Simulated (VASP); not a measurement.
# Mo3As (P6_3/mmc) in VASP: a series of runs

Mo3As is run at these levels: PBE; tasks: single point.

All numbers are computed with VASP 6.6.1; they aren't measurements. Logs are shortened: lines on timing, memory, paths and dates and some standing lists are left out, and cuts for length are marked.

**1. The cell of the first run**

It takes space group P6_3/mmc (No. 194, hexagonal). Conventional cell: a = 5.464 Å, b = 5.464 Å, c = 4.752 Å, α = 90.00°, β = 90.00°, γ = 120.00°. Within 3.6 Å of Mo (site symmetry mm2) lie 8 Mo at 2.73 to 2.85 Å and 4 As at 2.73 to 2.85 Å. As (site symmetry -6m2) has 12 Mo at 2.73 to 2.85 Å within 3.6 Å.

The cell was generated, and may not be a known phase.

**2. Single point, PBE**

File INCAR:

```
SYSTEM = Mo3As
PREC = Accurate
ENCUT = 520
EDIFF = 1E-7
ISMEAR = 0
SIGMA = 0.1
LREAL = .FALSE.
LASPH = .TRUE.
NELM = 60
ALGO = Normal
ISIF = 2
LWAVE = .FALSE.
LCHARG = .TRUE.
GGA = PE
LELF = .TRUE.
LVHAR = .TRUE.
NBANDS = 57
```

File KPOINTS:

```
Automatic mesh
0
G
  3 3 4
  0 0 0
```

File POSCAR:

```
Mo3As
1.0
    5.4642637201      0.0000000026      0.0000000000
   -2.7321318623      4.7321911933      0.0000000000
    0.0000000000      0.0000000000      4.7524007674
Mo As
6 2
Direct
    0.8335846676      0.6671693351      0.2500000000
    0.1664153324      0.8335846676      0.7500000000
    0.6671693351      0.8335846676      0.7500000000
    0.3328306649      0.1664153324      0.2500000000
    0.8335846676      0.1664153324      0.2500000000
    0.1664153324      0.3328306649      0.7500000000
    0.3333333333      0.6666666667      0.2500000000
    0.6666666667      0.3333333333      0.7500000000
```

Potentials or basis: VASP PAW PBE potentials, release 64 (Mo_sv, As).

The run is started by

```
> cat potpaw_PBE.64/Mo_sv/POTCAR potpaw_PBE.64/As/POTCAR > POTCAR
> mpirun -np 1 vasp_std > vasp.out
```

OUTCAR:

```text
SYSTEM = Mo3As
   PREC = Accurate
   ENCUT = 520
   EDIFF = 1E-7
   ISMEAR = 0
   LREAL = .FALSE.
   LASPH = .TRUE.
   NELM = 60
   ISIF = 2
   GGA = PE

 ion  position               nearest neighbor table
   1  0.834  0.667  0.250-   5 2.73   4 2.73   7 2.73   7 2.73   5 2.74   4 2.74   2 2.85   2 2.85
                             3 2.85   3 2.85   8 2.85   8 2.85
   2  0.166  0.834  0.750-   3 2.73   6 2.73   8 2.73   8 2.73   3 2.74   6 2.74   1 2.85   1 2.85
                             4 2.85   4 2.85   7 2.85   7 2.85
   3  0.667  0.834  0.750-   2 2.73   6 2.73   8 2.73   8 2.73   2 2.74   6 2.74   5 2.85   5 2.85
                             1 2.85   1 2.85   7 2.85   7 2.85
   4  0.333  0.166  0.250-   5 2.73   1 2.73   7 2.73   7 2.73   5 2.74   1 2.74   2 2.85   2 2.85
                             6 2.85   6 2.85   8 2.85   8 2.85
   5  0.834  0.166  0.250-   4 2.73   1 2.73   7 2.73   7 2.73   4 2.74   1 2.74   6 2.85   6 2.85
                             3 2.85   3 2.85   8 2.85   8 2.85
   6  0.166  0.333  0.750-   2 2.73   3 2.73   8 2.73   8 2.73   2 2.74   3 2.74   5 2.85   5 2.85
                             4 2.85   4 2.85   7 2.85   7 2.85
   7  0.333  0.667  0.250-   1 2.73   4 2.73   5 2.73   5 2.73   1 2.73   4 2.73   2 2.85   2 2.85
                             3 2.85   3 2.85   6 2.85   6 2.85
   8  0.667  0.333  0.750-   6 2.73   3 2.73   2 2.73   2 2.73   6 2.73   3 2.73   5 2.85   5 2.85
                             4 2.85   4 2.85   1 2.85   1 2.85

  LATTYP: Found a hexagonal cell.
 ALAT       =     5.4642637201
 C/A-ratio  =     0.8697239026

  Lattice vectors:

 A1 = (   5.4642637201,   0.0000000026,   0.0000000000)
 A2 = (  -2.7321318623,   4.7321911933,   0.0000000000)
 A3 = (   0.0000000000,   0.0000000000,   4.7524007674)

Analysis of symmetry for initial positions (statically):
=====================================================================
 Subroutine PRICEL returns:
 Original cell was already a primitive cell.

 Routine SETGRP: Setting up the symmetry group for a
 hexagonal supercell.

 Subroutine GETGRP returns: Found 24 space group operations
 (whereof 12 operations were pure point group operations)
 out of a pool of 24 trial point group operations.

The static configuration has the point symmetry D_3d.
 The point group associated with its full space group is D_6h.

Analysis of symmetry for dynamics (positions and initial velocities):
=====================================================================
 Subroutine PRICEL returns:
 Original cell was already a primitive cell.

 Routine SETGRP: Setting up the symmetry group for a
 hexagonal supercell.

 Subroutine GETGRP returns: Found 24 space group operations
 (whereof 12 operations were pure point group operations)
 out of a pool of 24 trial point group operations.

The dynamic configuration has the point symmetry D_3d.
 The point group associated with its full space group is D_6h.

 Subroutine INISYM returns: Found 24 space group operations
 (whereof 12 operations are pure point group operations),
 and found     1 'primitive' translations

----------------------------------------------------------------------------------------

                                     Primitive cell

  volume of cell :     122.8873

  direct lattice vectors                    reciprocal lattice vectors
     5.464263720  0.000000003  0.000000000     0.183007273  0.105659298  0.000000000
    -2.732131862  4.732191193  0.000000000    -0.000000000  0.211318596  0.000000000
     0.000000000  0.000000000  4.752400767     0.000000000  0.000000000  0.210419964

  length of vectors
     5.464263720  5.464263720  4.752400767     0.211318596  0.211318596  0.210419964

  position of ions in fractional coordinates (direct lattice)
     0.833584668  0.667169335  0.250000000
     0.166415332  0.833584668  0.750000000
     0.667169335  0.833584668  0.750000000
     0.332830665  0.166415332  0.250000000
     0.833584668  0.166415332  0.250000000
     0.166415332  0.332830665  0.750000000
     0.333333333  0.666666667  0.250000000
     0.666666667  0.333333333  0.750000000

  ion indices of the primitive-cell ions
   primitive index   ion index
                 1           1
                 2           2
                 3           3
                 4           4
                 5           5
                 6           6
                 7           7
                 8           8

----------------------------------------------------------------------------------------

 KPOINTS: Automatic mesh

Automatic generation of k-mesh.
 Grid dimensions read from file:
 generate k-points for:    3    3    4

 Generating k-lattice:

  Cartesian coordinates                     Fractional coordinates (reciprocal lattice)
     0.061002424  0.035219766  0.000000000     0.333333333  0.000000000  0.000000000
    -0.000000000  0.070439532  0.000000000    -0.000000000  0.333333333  0.000000000
     0.000000000  0.000000000  0.052604991     0.000000000  0.000000000  0.250000000

  Length of vectors
     0.070439532  0.070439532  0.052604991

  Shift w.r.t. Gamma in fractional coordinates (k-lattice)
     0.000000000  0.000000000  0.000000000

 Subroutine IBZKPT returns following result:
 ===========================================

 Found      9 irreducible k-points:

 Following reciprocal coordinates:
            Coordinates               Weight
  0.000000  0.000000  0.000000      1.000000
  0.333333  0.000000  0.000000      6.000000
  0.333333  0.333333  0.000000      2.000000
  0.000000  0.000000  0.250000      2.000000
  0.333333  0.000000  0.250000     12.000000
  0.333333  0.333333  0.250000      4.000000
  0.000000  0.000000  0.500000      1.000000
  0.333333  0.000000  0.500000      6.000000
  0.333333  0.333333  0.500000      2.000000
   k-points           NKPTS =      9   k-points in BZ     NKDIM =      9   number of bands    NBANDS=     57
   number of dos      NEDOS =    301   number of ions     NIONS =      8
   total plane-waves  NPLWV =  63504
   dimension x,y,z NGX =    42 NGY =   42 NGZ =   36
   dimension x,y,z NGXF=    84 NGYF=   84 NGZF=   72
   ions per type =               6   2
   NGX,Y,Z   is equivalent  to a cutoff of  12.78, 12.78, 12.59 a.u.
   NGXF,Y,Z  is equivalent  to a cutoff of  25.56, 25.56, 25.19 a.u.
 SYSTEM =  Mo3As
   PREC   = accura    normal or accurate (medium, high low for compatibility)
   ISTART =      0    job   : 0-new  1-cont  2-samecut
   ICHARG =      2    charge: 1-file 2-atom 10-const
   ISPIN  =      1    spin polarized calculation?
   LNONCOLLINEAR =      F non collinear calculations
   LSORBIT =      F    spin-orbit coupling
   LASPH  =      T    aspherical Exc in radial PAW
   ENCUT  =  520.0 eV  38.22 Ry    6.18 a.u.  10.16 10.16  8.84*2*pi/ulx,y,z
   NELM   =     60;   NELMIN=  2; NELMDL= -5     # of ELM steps
   EDIFF  = 0.1E-06   stopping-criterion for ELM
   LREAL  =      F    real-space projection
   EDIFFG = 0.1E-05   stopping-criterion for IOM
   NSW    =      0    number of steps for IOM
   IBRION =     -1    ionic relax: 0-MD 1-quasi-New 2-CG
   NFREE  =      0    steps in history (QN), initial steepest desc. (CG)
   ISIF   =      2    stress and relaxation
   ISYM   =      2    0-nonsym 1-usesym 2-fastsym
   POTIM  = 0.5000    time-step for ionic-motion
   TEBEG  =    0.0;   TEEND  =   0.0 temperature during run
   PSTRESS=    0.0 pullay stress
   NELECT =      94.0000    total number of electrons
   NUPDOWN=      -1.0000    fix difference up-down
   EMIN   =  10.00;   EMAX   =-10.00  energy-range for DOS
   EFERMI =   0.00;   METHOD = LEGACY
   ISMEAR =     0;   SIGMA  =   0.10  broadening in eV -4-tet -1-fermi 0-gaus
   EFERMI_NEDOS =   21; number of points for ismear=-14 and -15
   IALGO  =     38    algorithm
   IMIX   =      4    mixing-type and parameters
     AMIX     =   0.40;   BMIX     =  1.00
     AMIX_MAG =   1.60;   BMIX_MAG =  1.00
  volume/ion in A,a.u.               =      15.36       103.66
  Fermi-wavevector in a.u.,A,eV,Ry     =   1.497207  2.829311 30.499202  2.241628
  Thomas-Fermi vector in A             =   2.609124
   LORBIT       =      0    0 simple, 1 ext, 2 COOP (PROOUT), +10 PAW based schemes
   GGA     = PE    functional components
   LHFCALC =     F    Hartree Fock is set to
   AEXX    =    0.0000 exact exchange contribution
   IVDW    =     0    specifies the selected vdW correction
   LEPSILON=     F    determine dielectric tensor
   LRPA    =     F    only Hartree local field effects (RPA)
 non-spin polarized calculation
 Gauss-broadening in eV      SIGMA  =   0.10
  energy-cutoff  :      520.00
  volume of cell :      122.89
 maximum number of plane-waves:      3359
 NGX is ok and might be reduce to    42

 number of electron      94.0000029 magnetization

 Free energy of the ion-electron system (eV)
  ---------------------------------------------------
  ext. energy  EPLUGINS =         0.00000000
  ---------------------------------------------------
  free energy    TOTEN  =       -73.88318507 eV

  energy without entropy =      -73.85652719  energy(sigma->0) =      -73.86985613

 E-fermi :  12.2769     XC(G=0): -13.0214

 val. band max:       12.2617964719   @ k =   0.3333   0.3333   0.2500
 cond. band min:      12.3542367579   @ k =   0.0000   0.0000   0.5000
 fundamental gap:      0.0924402860
 Fermi energy:        12.2768858562

 k-point     1 :       0.0000    0.0000    0.0000
  band No.  band energies     occupation
      1     -48.9957      2.00000
      2     -48.8553      2.00000
      3     -48.7895      2.00000
      4     -48.7895      2.00000
      5     -48.7224      2.00000
      6     -48.7224      2.00000
[... 49 lines left out ...]
     56      14.0452      0.00000
     57      14.0452      0.00000

 k-point     2 :       0.3333    0.0000    0.0000
  band No.  band energies     occupation
      1     -48.9531      2.00000
      2     -48.8502      2.00000
      3     -48.8104      2.00000
      4     -48.7904      2.00000
      5     -48.7511      2.00000
      6     -48.7217      2.00000
[... 414 lines left out ...]
      1     -48.8420      2.00000
      2     -48.8420      2.00000
      3     -48.8414      2.00000
      4     -48.8414      2.00000
      5     -48.7562      2.00000
      6     -48.7562      2.00000
[... 49 lines left out ...]
     56      13.7585      0.00000
     57      14.0222      0.00000

------------------------ aborting loop because EDIFF is reached ----------------------------------------

  FORCE on cell =-STRESS in cart. coord.  units (eV):
  Direction    XX          YY          ZZ          XY          YZ          ZX
  --------------------------------------------------------------------------------------
  -------------------------------------------------------------------------------------
  Total        0.3933172      0.3933172      0.3504886      0.0000000     -0.0000000      0.0000000
  in kB        5.1279823      5.1279823      4.5695926      0.0000000     -0.0000000      0.0000000
  external PRESSURE =       4.9418524 kB  Pullay stress =       0.0000000 kB

 VOLUME and BASIS-vectors are now :
 -----------------------------------------------------------------------------
  energy-cutoff  :      520.00
  volume of cell :      122.89
      direct lattice vectors                 reciprocal lattice vectors
     5.464263720  0.000000003  0.000000000     0.183007273  0.105659298  0.000000000
    -2.732131862  4.732191193  0.000000000    -0.000000000  0.211318596  0.000000000
     0.000000000  0.000000000  4.752400767     0.000000000  0.000000000  0.210419964

 POSITION                                       TOTAL-FORCE (eV/Angst)
 -----------------------------------------------------------------------------------
      2.73213      3.15717      1.18810        -0.000000      0.002067     -0.000000
     -1.36813      3.94468      3.56430        -0.001790      0.001034      0.000000
      1.36813      3.94468      3.56430         0.001790      0.001034      0.000000
      1.36401      0.78751      1.18810        -0.001790     -0.001034     -0.000000
      4.10026      0.78751      1.18810         0.001790     -0.001034      0.000000
     -0.00000      1.57502      3.56430         0.000000     -0.002067     -0.000000
     -0.00000      3.15479      1.18810        -0.000000      0.000000     -0.000000
      2.73213      1.57740      3.56430        -0.000000      0.000000     -0.000000
 -----------------------------------------------------------------------------------
    total drift:                               -0.000001      0.000001     -0.000000

  FREE ENERGIE OF THE ION-ELECTRON SYSTEM (eV)
  ---------------------------------------------------
  free  energy   TOTEN  =       -73.8831850677 eV

  energy  without entropy=      -73.8565271936  energy(sigma->0) =      -73.86985613
```

It took 55 s on 1 thread of Intel Xeon Platinum 8488C (Sapphire Rapids), shared host; peak memory 0.25 GiB.

What came out:

```yaml
Free_energy: -73.8832 eV
Pressure: 0.5 GPa
Band_gap_on_the_k_mesh: zero (bands 47 and 48 overlap by 0.97 eV)
```

Forces on the atoms (eV/Å):
```
Mo   0.000  0.002  0.000
Mo  -0.002  0.001  0.000
Mo   0.002  0.001  0.000
Mo  -0.002 -0.001  0.000
Mo   0.002 -0.001  0.000
Mo   0.000 -0.002  0.000
As   0.000  0.000  0.000
As   0.000  0.000  0.000
```

Levels at points of the mesh, in eV from the Fermi level:
```tsv
k point	band 45	band 46	band 47	band 48	band 49	band 50
(0.00, 0.00, 0.00)	-1.17	0.34	0.34	0.42	0.49	0.74
(0.00, 0.00, 0.50)	0.08	0.08	0.24	0.24	0.24	0.24
```

Caveat: the k points lie up to 0.44 Å⁻¹ apart, too coarse for converged energies and pressures of a metal.

(Continued in part 2 of 2.)

The gap in the log of VASP goes by the Fermi energy; the results here count the filled bands.